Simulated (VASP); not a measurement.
C, 4 atoms in the cell. The cell holds a slab with vacuum, 4 atoms: a = 2.467 Å, b = 2.467 Å, c = 26.794 Å, α = 90.00°, β = 90.00°, γ = 120.00°. 

```yaml
Program: VASP 6.6.1
Task: single point
Functional: PBE
Potentials_or_basis: VASP PAW PBE potentials, release 64 (C)
Cutoff: 520 eV
k_mesh: 15 × 15 × 1
Occupations: gaussian, width 0.05 eV
Spin: no spin polarisation
Dipole_correction: yes
Further_INCAR_settings: ALGO = Normal; EDIFF = 1e-06; NBANDS = 16; NELMDL = -8
```

Potentials or basis: VASP PAW PBE potentials, release 64 (C).

The run is started by

```bash
$ cat potpaw_PBE.64/C/POTCAR > POTCAR
$ mpirun -np 1 vasp_std > vasp.out
```

Hardware: 1 thread of Intel Xeon 8481C, with other jobs on the host.

Task: How long does it take, and how much memory?

Result: Run time: 98 s on 1 thread of Intel Xeon 8481C (shared host), peak memory 0.25 GiB. Counts: scf iterations 23, k points 27.
